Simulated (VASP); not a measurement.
# Li (R-3m) in VASP: notebook, part 2 of 2

VASP 6.6.1.

**3. Electric field gradients, LDA (19.80 Å³/atom)**

INCAR

```
  PREC = Accurate
  ENCUT = 520
  EDIFF = 1E-8
  ISMEAR = -1
  SIGMA = 0.08
  LREAL = False
  LASPH = True
  NELM = 80
  ALGO = Normal
  ISIF = 2
  LWAVE = False
  LCHARG = False
  GGA = CA
  LEFG = True
  NBANDS = 12
```

KPOINTS

```
regular mesh
0
Gamma
  12 12 12
```

POSCAR

```
Li
1.0
    1.5188472484      0.8769068677      7.4333932688
   -1.5188472484      0.8769068677      7.4333932688
    0.0000000000     -1.7538137355      7.4333932688
Li
3
Direct
    0.0000000000      0.0000000000      0.0000000000
    0.2220000000      0.2220000000      0.2220000000
    0.7780000000      0.7780000000      0.7780000000
```

Potentials or basis: VASP PAW LDA potentials, release 64 (Li_sv).

Started as:

```sh
> cat potpaw_LDA.64/Li_sv/POTCAR > POTCAR
> mpirun -np 1 vasp_std > vasp.out
```

OUTCAR:

```text
PREC = Accurate
   ENCUT = 520
   EDIFF = 1E-8
   ISMEAR = -1
   LREAL = False
   LASPH = True
   NELM = 80
   ISIF = 2
   GGA = CA

 ion  position               nearest neighbor table
   1  0.000  0.000  0.000-
   2  0.222  0.222  0.222-
   3  0.778  0.778  0.778-

  LATTYP: Found a trigonal (rhomboedric) cell.
 ALAT       =     7.6374863736
 COS(alpha) =     0.9209034946

  Lattice vectors:

 A1 = (   1.5188472484,   0.8769068677,   7.4333932688)
 A2 = (  -1.5188472484,   0.8769068677,   7.4333932688)
 A3 = (   0.0000000000,  -1.7538137355,   7.4333932688)

Analysis of symmetry for initial positions (statically):
=====================================================================
 Subroutine PRICEL returns:
 Original cell was already a primitive cell.

 Routine SETGRP: Setting up the symmetry group for a
 trigonal (rhombohedral) supercell.

 Subroutine GETGRP returns: Found 12 space group operations
 (whereof 12 operations were pure point group operations)
 out of a pool of 12 trial point group operations.

The static configuration has the point symmetry D_3d.

Analysis of symmetry for dynamics (positions and initial velocities):
=====================================================================
 Subroutine PRICEL returns:
 Original cell was already a primitive cell.

 Routine SETGRP: Setting up the symmetry group for a
 trigonal (rhombohedral) supercell.

 Subroutine GETGRP returns: Found 12 space group operations
 (whereof 12 operations were pure point group operations)
[... 512 lines left out ...]
      7       4.3791      0.00000
      8       4.6425      0.00000
      9       5.2268      0.00000
     10       7.1361      0.00000
     11       7.7146      0.00000
     12       9.3874      0.00000

 [... further k-points ...]

------------------------ aborting loop because EDIFF is reached ----------------------------------------

  FORCE on cell =-STRESS in cart. coord.  units (eV):
  Direction    XX          YY          ZZ          XY          YZ          ZX
  --------------------------------------------------------------------------------------
  -------------------------------------------------------------------------------------
  Total       -0.2350573     -0.2350573     -0.3033844     -0.0000000      0.0000000      0.0000000
  in kB       -6.3398409     -6.3398409     -8.1827252     -0.0000000      0.0000000      0.0000000
  external PRESSURE =      -6.9541357 kB  Pullay stress =       0.0000000 kB

 VOLUME and BASIS-vectors are now :
 -----------------------------------------------------------------------------
  energy-cutoff  :      520.00
  volume of cell :       59.40
      direct lattice vectors                 reciprocal lattice vectors
     1.518847248  0.876906868  7.433393269     0.329197028  0.190061993  0.044842688
    -1.518847248  0.876906868  7.433393269    -0.329197028  0.190061993  0.044842688
     0.000000000 -1.753813736  7.433393269     0.000000000 -0.380123985  0.044842688

 POSITION                                       TOTAL-FORCE (eV/Angst)
 -----------------------------------------------------------------------------------
      0.00000      0.00000      0.00000         0.000000      0.000000      0.000000
      0.00000     -0.00000      4.95064         0.000000     -0.000000      0.009832
      0.00000     -0.00000     17.34954         0.000000      0.000000     -0.009832
 -----------------------------------------------------------------------------------
    total drift:                               -0.000000     -0.000000      0.000000

  FREE ENERGIE OF THE ION-ELECTRON SYSTEM (eV)
  ---------------------------------------------------
  free  energy   TOTEN  =        -6.1531811850 eV

  energy  without entropy=       -6.1236757651  energy(sigma->0) =       -6.13842848

 Electric field gradients (V/A^2)
---------------------------------------------------------------------
 ion       V_xx      V_yy      V_zz      V_xy      V_xz      V_yz
---------------------------------------------------------------------
   1      -0.023    -0.023     0.047    -0.000    -0.000     0.000
   2      -0.034    -0.034     0.068     0.000    -0.000     0.000
   3      -0.034    -0.034     0.068     0.000    -0.000     0.000
---------------------------------------------------------------------

 Electric field gradients after diagonalization (V/A^2)
 (convention: |V_zz| > |V_xx| > |V_yy|)
----------------------------------------------------------------------
 ion       V_xx      V_yy      V_zz     asymmetry (V_yy - V_xx)/ V_zz
----------------------------------------------------------------------
   1      -0.023    -0.023     0.047       0.000
   2      -0.034    -0.034     0.068       0.000
   3      -0.034    -0.034     0.068       0.000
----------------------------------------------------------------------

           NMR quadrupolar parameters

 Cq : quadrupolar parameter    Cq=e*Q*V_zz/h
 eta: asymmetry parameters     (V_yy - V_xx)/ V_zz
 Q  : nuclear electric quadrupole moment in mb (millibarn)
----------------------------------------------------------------------
 ion       Cq(MHz)       eta       Q (mb)
----------------------------------------------------------------------
   1       0.000       0.000       1.000
   2       0.000       0.000       1.000
   3       0.000       0.000       1.000
----------------------------------------------------------------------
```

OSZICAR:

```text
N       E                     dE             d eps       ncg     rms          rms(c)
DAV:   1     0.264415412470E+02    0.26442E+02   -0.34984E+03  4544   0.654E+02
DAV:   2     0.471648036819E-01   -0.26394E+02   -0.25621E+02  5372   0.151E+02
DAV:   3    -0.605841576116E+01   -0.61056E+01   -0.60550E+01  8696   0.392E+01
DAV:   4    -0.615540665052E+01   -0.96991E-01   -0.96937E-01  5992   0.869E+00
DAV:   5    -0.615772449585E+01   -0.23178E-02   -0.23177E-02  7184   0.101E+00    0.372E-01
DAV:   6    -0.615464482008E+01    0.30797E-02   -0.18728E-03  8216   0.199E-01    0.211E-01
DAV:   7    -0.615316153337E+01    0.14833E-02   -0.19704E-03  8780   0.221E-01    0.457E-02
DAV:   8    -0.615317617738E+01   -0.14644E-04   -0.21952E-04  6340   0.110E-01    0.266E-02
DAV:   9    -0.615318128784E+01   -0.51105E-05   -0.27646E-05  7352   0.253E-02    0.356E-03
DAV:  10    -0.615318120056E+01    0.87275E-07   -0.15023E-07  6484   0.271E-03    0.372E-04
DAV:  11    -0.615318118458E+01    0.15982E-07   -0.62320E-08  6128   0.202E-03    0.121E-04
DAV:  12    -0.615318118502E+01   -0.43326E-09   -0.14015E-09  4272   0.350E-04
   1 F= -.61531812E+01 E0= -.61384285E+01  d E =-.295054E-01
```

Run time: 15 min. Hardware: 1 thread of Intel Xeon 8259CL, shared host; peak memory 0.39 GiB.

What came out:

* Free energy: -6.1532 eV
* Largest force: 0.010 eV/Å
* Band gap on the k mesh: zero (an odd number of electrons rules out a gap without spin polarisation)
* Largest electric field gradient by atom: Li +0.05, +0.07 (each value once) V/Å²

Forces in eV/Å, atoms in the order of the input:
```
Li   0.000  0.000  0.000
Li   0.000  0.000  0.010
Li   0.000  0.000 -0.010
```

Caveat: the cutoff is under 1.25 times the usual one of these potentials, so pressure, stress and relaxed cells hold a basis-set (Pulay) error; without QUAD_EFG the Cq values of the log hold for a quadrupole moment of 1 mb, not for the nuclei.

**4. Electric field gradients, LDA (20.64 Å³/atom)**

This run uses another cell than the first one, of 20.64 Å³/atom.

INCAR

```
SYSTEM = Li
ALGO = Normal
EDIFF = 1E-8
ENCUT = 520
ISIF = 2
ISMEAR = -1
LASPH = .TRUE.
LCHARG = .FALSE.
LEFG = .TRUE.
LREAL = .FALSE.
LWAVE = .FALSE.
NBANDS = 12
NELM = 60
PREC = Accurate
SIGMA = 0.08
```

KPOINTS

```
k-points
0
G
  12 12 12
  0 0 0
```

POSCAR

```
Li
1.0
    1.5400926188      0.8891728880      7.5373702775
   -1.5400926188      0.8891728880      7.5373702775
    0.0000000000     -1.7783457762      7.5373702775
Li
3
Direct
    0.0000000000      0.0000000000      0.0000000000
    0.2220000000      0.2220000000      0.2220000000
    0.7780000000      0.7780000000      0.7780000000
```

Potentials or basis: VASP PAW LDA potentials, release 64 (Li_sv).

Started as:

```sh
> cat potpaw_LDA.64/Li_sv/POTCAR > POTCAR
> mpirun -np 1 vasp_std > vasp.out
```

OUTCAR:

```text
SYSTEM = Li
   EDIFF = 1E-8
   ENCUT = 520
   ISIF = 2
   ISMEAR = -1
   LASPH = .TRUE.
   LREAL = .FALSE.
   NELM = 60
   PREC = Accurate

 ion  position               nearest neighbor table
   1  0.000  0.000  0.000-
   2  0.222  0.222  0.222-
   3  0.778  0.778  0.778-

  LATTYP: Found a trigonal (rhomboedric) cell.
 ALAT       =     7.7443182011
 COS(alpha) =     0.9209034946

  Lattice vectors:

 A1 = (   1.5400926188,   0.8891728880,   7.5373702775)
 A2 = (  -1.5400926188,   0.8891728880,   7.5373702775)
 A3 = (   0.0000000000,  -1.7783457762,   7.5373702775)

Analysis of symmetry for initial positions (statically):
=====================================================================
 Subroutine PRICEL returns:
 Original cell was already a primitive cell.

 Routine SETGRP: Setting up the symmetry group for a
[... 555 lines left out ...]
    -1.540092619  0.889172888  7.537370277    -0.324655799  0.187440113  0.044224089
     0.000000000 -1.778345776  7.537370277     0.000000000 -0.374880226  0.044224089

 POSITION                                       TOTAL-FORCE (eV/Angst)
 -----------------------------------------------------------------------------------
      0.00000      0.00000      0.00000         0.000000     -0.000000     -0.000000
      0.00000     -0.00000      5.01989         0.000000     -0.000000      0.009048
      0.00000     -0.00000     17.59222         0.000000      0.000000     -0.009048
 -----------------------------------------------------------------------------------
    total drift:                               -0.000000     -0.000000      0.000000

  FREE ENERGIE OF THE ION-ELECTRON SYSTEM (eV)
  ---------------------------------------------------
  free  energy   TOTEN  =        -6.1399961631 eV

  energy  without entropy=       -6.1100404570  energy(sigma->0) =       -6.12501831

 Electric field gradients (V/A^2)
---------------------------------------------------------------------
 ion       V_xx      V_yy      V_zz      V_xy      V_xz      V_yz
---------------------------------------------------------------------
   1      -0.026    -0.026     0.052    -0.000    -0.000     0.000
   2      -0.033    -0.033     0.067     0.000    -0.000     0.000
   3      -0.033    -0.033     0.067     0.000    -0.000     0.000
---------------------------------------------------------------------

 Electric field gradients after diagonalization (V/A^2)
 (convention: |V_zz| > |V_xx| > |V_yy|)
----------------------------------------------------------------------
 ion       V_xx      V_yy      V_zz     asymmetry (V_yy - V_xx)/ V_zz
----------------------------------------------------------------------
   1      -0.026    -0.026     0.052       0.000
   2      -0.033    -0.033     0.067       0.000
   3      -0.033    -0.033     0.067       0.000
----------------------------------------------------------------------

           NMR quadrupolar parameters

 Cq : quadrupolar parameter    Cq=e*Q*V_zz/h
 eta: asymmetry parameters     (V_yy - V_xx)/ V_zz
 Q  : nuclear electric quadrupole moment in mb (millibarn)
----------------------------------------------------------------------
 ion       Cq(MHz)       eta       Q (mb)
----------------------------------------------------------------------
   1       0.000       0.000       1.000
   2       0.000       0.000       1.000
   3       0.000       0.000       1.000
----------------------------------------------------------------------
```

It took 16 min on 1 thread of Intel Xeon 8259CL, shared host; peak memory 0.39 GiB.

Results:

```yaml
Free_energy: -6.1400 eV
Largest_force: 0.009 eV/Å
Band_gap_on_the_k_mesh: zero (an odd number of electrons rules out a gap without spin polarisation)
Largest_electric_field_gradient_by_atom: Li +0.05, +0.07 (each value once) V/Å²
```

Forces on the atoms (eV/Å):
```
Li   0.000  0.000  0.000
Li   0.000  0.000  0.009
Li   0.000  0.000 -0.009
```

Caveat: the cutoff is under 1.25 times the usual one of these potentials, so pressure, stress and relaxed cells hold a basis-set (Pulay) error; without QUAD_EFG the Cq values of the log hold for a quadrupole moment of 1 mb, not for the nuclei.
